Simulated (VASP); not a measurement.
Runs of VASP 6.6.1 on MgSe. The structure is that of space group P6_3mc (No. 186), or close to it. The cells are those of the table. 

```csv
task,cell,cutoff (eV),gap on the mesh (eV),pressure (GPa),largest force (eV/Å)
electric field gradients,"a = 4.207, b = 4.207, c = 6.794 Å, angles 90.0, 90.0, 120.0°, 4 atoms",520,(d),1.6,0.01
electric field gradients,"a = 4.179, b = 4.179, c = 6.817 Å, angles 90.0, 90.0, 120.0°, 4 atoms",520,2.76,(a),(b)
single point,"a = 4.221, b = 4.221, c = 6.749 Å, angles 90.0, 90.0, 120.0°, 4 atoms",600,2.69,1.6,0.09
electric field gradients,"a = 4.304, b = 4.304, c = 6.950 Å, angles 90.0, 90.0, 120.0°, 4 atoms",520,2.41,(c),-
electric field gradients,"a = 4.306, b = 4.306, c = 6.817 Å, angles 90.0, 90.0, 120.0°, 4 atoms",520,2.46,-0.7,0.13
single point,"a = 4.221, b = 4.221, c = 6.612 Å, angles 90.0, 90.0, 120.0°, 4 atoms",600,2.74,2.7,0.28
electric field gradients,"a = 4.221, b = 4.221, c = 6.749 Å, angles 90.0, 90.0, 120.0°, 4 atoms",520,2.69,1.6,0.09
electric field gradients,"a = 4.249, b = 4.249, c = 6.862 Å, angles 90.0, 90.0, 120.0°, 4 atoms",520,2.57,0.1,0.01
```

Alike in all rows: level PBE; potentials or basis VASP PAW PBE potentials, release 64 (Mg, Se); no spin polarisation; k mesh 7 × 7 × 4; smearing fermi-dirac 0.01 eV.

Q: Fill in the values left out.

A: (a) 2.1; (b) 0.06; (c) -1.5; (d) 2.70.

A k mesh can miss the band edges, and the runs leave out spin-orbit coupling on Se.

Cost: 8 timed runs behind this (inputs of 4 atoms) took 20 to 88 s of wall time each (median 50 s), on one MPI rank of various AMD EPYC and Intel Xeon processors. Launch command: `mpirun -np 1 vasp_std > vasp.out`. The hosts were shared with other jobs, which can slow a run.
